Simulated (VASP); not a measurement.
# Yb (Fm-3m) in VASP: further runs

Runs on Yb. Level: PBEsol. Tasks: single point.

All numbers are computed with VASP 6.6.1; they aren't measurements. Logs are shortened: lines on timing, memory, paths and dates and some standing lists are left out, and cuts for length are marked.

## Step 1: The cell of the first run

The structure is cubic, space group Fm-3m (No. 225). The conventional cell has a = 5.486 Å, b = 5.486 Å, c = 5.486 Å, α = 90.00°, β = 90.00°, γ = 90.00°. Yb (site symmetry m-3m) has 12 Yb at 3.88 Å within 5.1 Å.

## Step 2: Single point, PBEsol, collinear spin, ferromagnetic start

File INCAR:

```
SYSTEM = Yb
PREC = Accurate
ENCUT = 520
EDIFF = 1E-6
ISMEAR = -1
SIGMA = 0.05
LREAL = .False.
LASPH = .True.
NELM = 150
ALGO = Normal
ISIF = 2
LWAVE = .False.
LCHARG = .True.
ISPIN = 2
MAGMOM = 1.5
LORBIT = 11
NUPDOWN = 1.5
LMAXMIX = 6
GGA = PS
LELF = .True.
LVHAR = .True.
NBANDS = 22
```

File KPOINTS:

```
regular mesh
0
Gamma
  7 7 7
  0 0 0
```

File POSCAR:

```
Yb
1.0
    0.0000000000      2.7431000000      2.7431000000
    2.7431000000      0.0000000000      2.7431000000
    2.7431000000      2.7431000000      0.0000000000
Yb
1
Direct
    0.0000000000      0.0000000000      0.0000000000
```

Potentials or basis: VASP PAW PBE potentials, release 64 (Yb).

On the command line:

```bash
cat potpaw_PBE.64/Yb/POTCAR > POTCAR
mpirun -np 1 vasp_std > vasp.out
```

OUTCAR:

```text
SYSTEM = Yb
   PREC = Accurate
   ENCUT = 520
   EDIFF = 1E-6
   ISMEAR = -1
   LREAL = .False.
   LASPH = .True.
   NELM = 150
   ISIF = 2
   ISPIN = 2
   LORBIT = 11
   NUPDOWN = 1.5
   GGA = PS

 ion  position               nearest neighbor table
   1  0.000  0.000  0.000-

  LATTYP: Found a face centered cubic cell.
 ALAT       =     5.4862000000

  Lattice vectors:

 A1 = (   0.0000000000,   2.7431000000,   2.7431000000)
 A2 = (   2.7431000000,   0.0000000000,   2.7431000000)
 A3 = (   2.7431000000,   2.7431000000,   0.0000000000)

Analysis of symmetry for initial positions (statically):
=====================================================================
 Subroutine PRICEL returns:
 Original cell was already a primitive cell.

 Routine SETGRP: Setting up the symmetry group for a
 face centered cubic supercell.

 Subroutine GETGRP returns: Found 48 space group operations
 (whereof 48 operations were pure point group operations)
 out of a pool of 48 trial point group operations.

The static configuration has the point symmetry O_h .

Analysis of symmetry for dynamics (positions and initial velocities):
=====================================================================
 Subroutine PRICEL returns:
 Original cell was already a primitive cell.

 Routine SETGRP: Setting up the symmetry group for a
 face centered cubic supercell.

 Subroutine GETGRP returns: Found 48 space group operations
 (whereof 48 operations were pure point group operations)
 out of a pool of 48 trial point group operations.

The dynamic configuration has the point symmetry O_h .

Analysis of structural, dynamic, and magnetic symmetry:
=====================================================================
 Subroutine PRICEL returns:
 Original cell was already a primitive cell.

 Routine SETGRP: Setting up the symmetry group for a
 face centered cubic supercell.

 Subroutine GETGRP returns: Found 48 space group operations
 (whereof 48 operations were pure point group operations)
 out of a pool of 48 trial point group operations.

The overall configuration has the point symmetry O_h .

 Subroutine INISYM returns: Found 48 space group operations
 (whereof 48 operations are pure point group operations),
 and found     1 'primitive' translations

----------------------------------------------------------------------------------------

                                     Primitive cell

  volume of cell :      41.2814

  direct lattice vectors                    reciprocal lattice vectors
     0.000000000  2.743100000  2.743100000    -0.182275528  0.182275528  0.182275528
     2.743100000  0.000000000  2.743100000     0.182275528 -0.182275528  0.182275528
     2.743100000  2.743100000  0.000000000     0.182275528  0.182275528 -0.182275528

  length of vectors
     3.879329223  3.879329223  3.879329223     0.315710475  0.315710475  0.315710475

  position of ions in fractional coordinates (direct lattice)
     0.000000000  0.000000000  0.000000000

  ion indices of the primitive-cell ions
   primitive index   ion index
                 1           1

----------------------------------------------------------------------------------------

 KPOINTS: regular mesh

Automatic generation of k-mesh.
 Grid dimensions read from file:
 generate k-points for:    7    7    7

 Generating k-lattice:

  Cartesian coordinates                     Fractional coordinates (reciprocal lattice)
    -0.026039361  0.026039361  0.026039361     0.142857143  0.000000000  0.000000000
     0.026039361 -0.026039361  0.026039361     0.000000000  0.142857143  0.000000000
     0.026039361  0.026039361 -0.026039361     0.000000000  0.000000000  0.142857143

  Length of vectors
     0.045101496  0.045101496  0.045101496

  Shift w.r.t. Gamma in fractional coordinates (k-lattice)
     0.000000000  0.000000000  0.000000000

 Subroutine IBZKPT returns following result:
 ===========================================

 Found     20 irreducible k-points:

 Following reciprocal coordinates:
            Coordinates               Weight
  0.000000  0.000000  0.000000      1.000000
  0.142857  0.000000  0.000000      8.000000
  0.285714  0.000000  0.000000      8.000000
  0.428571  0.000000  0.000000      8.000000
  0.142857  0.142857  0.000000      6.000000
  0.285714  0.142857  0.000000     24.000000
[... 12 lines left out ...]
 -0.428571  0.428571  0.142857     24.000000
 -0.285714  0.428571  0.142857     24.000000
   k-points           NKPTS =     20   k-points in BZ     NKDIM =     20   number of bands    NBANDS=     22
   number of dos      NEDOS =    301   number of ions     NIONS =      1
   total plane-waves  NPLWV =  27000
   dimension x,y,z NGX =    30 NGY =   30 NGZ =   30
   dimension x,y,z NGXF=    60 NGYF=   60 NGZF=   60
   ions per type =               1
   NGX,Y,Z   is equivalent  to a cutoff of  12.86, 12.86, 12.86 a.u.
   NGXF,Y,Z  is equivalent  to a cutoff of  25.71, 25.71, 25.71 a.u.
 SYSTEM =  Yb
   PREC   = accura    normal or accurate (medium, high low for compatibility)
   ISTART =      0    job   : 0-new  1-cont  2-samecut
   ICHARG =      2    charge: 1-file 2-atom 10-const
   ISPIN  =      2    spin polarized calculation?
   LNONCOLLINEAR =      F non collinear calculations
   LSORBIT =      F    spin-orbit coupling
   LASPH  =      T    aspherical Exc in radial PAW
   ENCUT  =  520.0 eV  38.22 Ry    6.18 a.u.   7.21  7.21  7.21*2*pi/ulx,y,z
   NELM   =    150;   NELMIN=  2; NELMDL= -5     # of ELM steps
   EDIFF  = 0.1E-05   stopping-criterion for ELM
   LREAL  =      F    real-space projection
   EDIFFG = 0.1E-04   stopping-criterion for IOM
   NSW    =      0    number of steps for IOM
   IBRION =     -1    ionic relax: 0-MD 1-quasi-New 2-CG
   NFREE  =      0    steps in history (QN), initial steepest desc. (CG)
   ISIF   =      2    stress and relaxation
   ISYM   =      2    0-nonsym 1-usesym 2-fastsym
   POTIM  = 0.5000    time-step for ionic-motion
   TEBEG  =    0.0;   TEEND  =   0.0 temperature during run
   PSTRESS=    0.0 pullay stress
   NELECT =      24.0000    total number of electrons
   NUPDOWN=       1.5000    fix difference up-down
   EMIN   =  10.00;   EMAX   =-10.00  energy-range for DOS
   EFERMI =   0.00;   METHOD = LEGACY
   ISMEAR =    -1;   SIGMA  =   0.05  broadening in eV -4-tet -1-fermi 0-gaus
   EFERMI_NEDOS =   21; number of points for ismear=-14 and -15
   IALGO  =     38    algorithm
   IMIX   =      4    mixing-type and parameters
     AMIX     =   0.40;   BMIX     =  1.00
     AMIX_MAG =   1.60;   BMIX_MAG =  1.00
  volume/ion in A,a.u.               =      41.28       278.58
  Fermi-wavevector in a.u.,A,eV,Ry     =   1.366345  2.582017 25.400687  1.866898
  Thomas-Fermi vector in A             =   2.492493
   LORBIT       =     11    0 simple, 1 ext, 2 COOP (PROOUT), +10 PAW based schemes
   GGA     = PS    functional components
   LHFCALC =     F    Hartree Fock is set to
   AEXX    =    0.0000 exact exchange contribution
   IVDW    =     0    specifies the selected vdW correction
   LEPSILON=     F    determine dielectric tensor
   LRPA    =     F    only Hartree local field effects (RPA)
 spin polarized calculation
  energy-cutoff  :      520.00
  volume of cell :       41.28
 maximum number of plane-waves:      1139
 NGX is ok and might be reduce to    30

 number of electron      23.9999992 magnetization       1.5000000

 Free energy of the ion-electron system (eV)
  ---------------------------------------------------
  ext. energy  EPLUGINS =         0.00000000
  ---------------------------------------------------
  free energy    TOTEN  =        -3.36445285 eV

  energy without entropy =       -3.29672003  energy(sigma->0) =       -3.33058644

 E-fermi :   0.2572     XC(G=0):  -8.9237

 val. band max:        1.4247848301   @ k =  -0.2857   0.2857   0.0000
 cond. band min:       0.2809547704   @ k =  -0.4286   0.1429   0.0000
 fundamental gap:     -1.1438300597
 Fermi energy:         1.4284167066

 spin component 1

 k-point     1 :       0.0000    0.0000    0.0000
  band No.  band energies     occupation
      1     -51.3758      1.00000
      2     -23.5472      1.00000
      3     -23.5472      1.00000
      4     -23.5472      1.00000
      5      -4.3157      1.00000
      6      -0.2550      1.00000
[... 14 lines left out ...]
     21      11.8420      0.00000
     22      13.5839      0.00000

 k-point     2 :       0.1429    0.0000    0.0000
  band No.  band energies     occupation
      1     -51.3743      1.00000
      2     -23.5872      1.00000
      3     -23.5527      1.00000
      4     -23.5527      1.00000
      5      -3.9101      1.00000
      6      -0.2488      1.00000
[... 14 lines left out ...]
     21      12.6265      0.00000
     22      14.6265      0.00000
[... 408 lines left out ...]
      6      -0.2056      1.00000
[... 14 lines left out ...]
     21      13.4505      0.00000
     22      15.2919      0.00000

 k-point    20 :      -0.2857    0.4286    0.1429
  band No.  band energies     occupation
      1     -51.3651      1.00000
      2     -23.6926      1.00000
      3     -23.6799      1.00000
      4     -23.6156      1.00000
      5      -0.2450      1.00000
      6      -0.2084      1.00000
[... 14 lines left out ...]
     21      13.7543      0.00000
     22      15.7401      0.00000
 Fermi energy:         0.2571954473

 spin component 2

 k-point     1 :       0.0000    0.0000    0.0000
  band No.  band energies     occupation
      1     -51.1261      1.00000
      2     -23.2731      1.00000
      3     -23.2731      1.00000
      4     -23.2731      1.00000
      5      -3.1955      1.00000
      6       0.0289      0.98971
[... 14 lines left out ...]
     21      12.9534      0.00000
     22      14.9013      0.00000

 k-point     2 :       0.1429    0.0000    0.0000
  band No.  band energies     occupation
      1     -51.1246      1.00000
      2     -23.3101      1.00000
      3     -23.2783      1.00000
      4     -23.2783      1.00000
      5      -2.7915      1.00000
      6       0.0358      0.98821
[... 14 lines left out ...]
     21      13.6730      0.00000
     22      15.7022      0.00000
[... 423 lines left out ...]
     21      14.4852      0.00000
     22      16.2652      0.00000

 k-point    20 :      -0.2857    0.4286    0.1429
  band No.  band energies     occupation
      1     -51.1159      1.00000
      2     -23.4079      1.00000
      3     -23.3962      1.00000
      4     -23.3369      1.00000
      5       0.0618      0.98032
      6       0.0792      0.97237
[... 14 lines left out ...]
     21      14.8055      0.00000
     22      16.8260      0.00000

------------------------ aborting loop because EDIFF is reached ----------------------------------------

  FORCE on cell =-STRESS in cart. coord.  units (eV):
  Direction    XX          YY          ZZ          XY          YZ          ZX
  --------------------------------------------------------------------------------------
  -------------------------------------------------------------------------------------
  Total       -0.9713110     -0.9713110     -0.9713110      0.0000000      0.0000000      0.0000000
  in kB      -37.6976239    -37.6976239    -37.6976239      0.0000000      0.0000000      0.0000000
  external PRESSURE =     -37.6976239 kB  Pullay stress =       0.0000000 kB

 VOLUME and BASIS-vectors are now :
 -----------------------------------------------------------------------------
  energy-cutoff  :      520.00
  volume of cell :       41.28
      direct lattice vectors                 reciprocal lattice vectors
     0.000000000  2.743100000  2.743100000    -0.182275528  0.182275528  0.182275528
     2.743100000  0.000000000  2.743100000     0.182275528 -0.182275528  0.182275528
     2.743100000  2.743100000  0.000000000     0.182275528  0.182275528 -0.182275528

 POSITION                                       TOTAL-FORCE (eV/Angst)
 -----------------------------------------------------------------------------------
      0.00000      0.00000      0.00000         0.000000     -0.000000      0.000000
 -----------------------------------------------------------------------------------
    total drift:                               -0.000000     -0.000000     -0.000000

  FREE ENERGIE OF THE ION-ELECTRON SYSTEM (eV)
  ---------------------------------------------------
  free  energy   TOTEN  =        -3.3644528508 eV

  energy  without entropy=       -3.2967200305  energy(sigma->0) =       -3.33058644

 total charge

# of ion       s       p       d       f       tot
--------------------------------------------------
    1        2.189   5.976   0.293  13.529  21.986

 magnetization (x)

# of ion       s       p       d       f       tot
--------------------------------------------------
    1        0.033   0.093   0.236   0.295   0.656
```

Run time: 2.8 min. Hardware: 1 thread of Oxide Virtual Turin-like, shared host; peak memory 0.18 GiB.

Results:

```yaml
Free_energy: -3.3645 eV
Pressure: -3.8 GPa
Net_moment: 1.50 μB per cell
Site_moments: Yb +0.66 μB
Valence_electrons_inside_the_program's_atomic_spheres: Yb 21.99
```

Caveat: the cell stands under tension; the PAW data sets were made with another functional, which shifts forces and pressure a little; spin-orbit coupling is left out, which moves the levels of the heavy elements; the total moment is fixed, so each spin has its own Fermi level and the state may be an excited one.

## Step 3: Single point, PBEsol, collinear spin, ferromagnetic start

File INCAR:

```
SYSTEM = Yb
ALGO = Normal
EDIFF = 1E-6
ENCUT = 520
GGA = PS
ISIF = 2
ISMEAR = -1
ISPIN = 2
LASPH = .True.
LCHARG = .False.
LMAXMIX = 6
LORBIT = 11
LREAL = .False.
LWAVE = .False.
MAGMOM = 2
NBANDS = 22
NELM = 150
NUPDOWN = 2.0
PREC = Accurate
SIGMA = 0.05
```

File KPOINTS:

```
k-points
0
Gamma
  7 7 7
  0 0 0
```

POSCAR is that of step 2.

Potentials or basis: VASP PAW PBE potentials, release 64 (Yb).

On the command line:

```bash
cat potpaw_PBE.64/Yb/POTCAR > POTCAR
mpirun -np 1 vasp_std > vasp.out
```

Wall time 2.3 min (1 thread of Oxide Virtual Turin-like, shared host); peak memory 0.18 GiB.

Results (log left out):

* Free energy: -3.0117 eV
* Pressure: -3.7 GPa
* Net moment: 2.00 μB per cell
* Site moments: Yb +0.89 μB
* Valence electrons inside the program's atomic spheres: Yb 21.95

Caveat: the cell stands under tension; the PAW data sets were made with another functional, which shifts forces and pressure a little; spin-orbit coupling is left out, which moves the levels of the heavy elements; the total moment is fixed, so each spin has its own Fermi level and the state may be an excited one.

## Step 4: Single point, PBEsol, non-collinear spin, typed start, spin-orbit coupling

File INCAR:

```
PREC = Accurate
ENCUT = 520
EDIFF = 1E-6
ISMEAR = -1
SIGMA = 0.05
LREAL = F
LASPH = T
NELM = 150
ALGO = Normal
ISIF = 2
LWAVE = F
LCHARG = T
MAGMOM = 1 0 0
LORBIT = 11
LSORBIT = T
GGA_COMPAT = F
LORBMOM = T
LMAXMIX = 6
GGA = PS
LVHAR = T
NBANDS = 35
```

File KPOINTS:

```
regular mesh
0
Gamma
  8 8 8
```

POSCAR is that of step 3.

On the command line:

```bash
cat potpaw_PBE.64/Yb/POTCAR > POTCAR
mpirun -np 1 vasp_ncl > vasp.out
```

Run time: 45 min. Hardware: 1 thread of Oxide Virtual Turin-like, shared host; peak memory 0.38 GiB.

It converged, with:

```
Free energy                                           : -4.7225 eV
Pressure                                              : -4.0 GPa
Net moment                                            : 0.00 μB per cell
Valence electrons inside the program's atomic spheres : Yb 22.14
```

Moments on the atoms (μB; x, y, z):
```
Yb  0.00 0.00 0.00
```

Caveat: the cell stands under tension; the PAW data sets were made with another functional, which shifts forces and pressure a little. The state reached can hang on the start; a lower one may exist.

## Step 5: Summary

```tsv
spin	fixed moment (μB)	k mesh	pressure (GPa)	moment (μB)
collinear, ferromagnetic start	1.5	7 × 7 × 7	-3.8	1.50
collinear, ferromagnetic start	2.0	7 × 7 × 7	-3.7	2.00
non-collinear, typed start, SOC	-	8 × 8 × 8	-4.0	0.00
```

Alike in all rows: task single point; level PBEsol; potentials or basis VASP PAW PBE potentials, release 64 (Yb); cell as given; cutoff (eV) 520; smearing fermi-dirac 0.05 eV.

Caveats: the cell stands under tension; the PAW data sets were made with another functional, which shifts forces and pressure a little; spin-orbit coupling is left out, which moves the levels of the heavy elements (at least some runs); the total moment is fixed, so each spin has its own Fermi level and the state may be an excited one (at least some runs).

Total energies depend on the potentials used, so only differences within one code and one set of settings carry meaning.
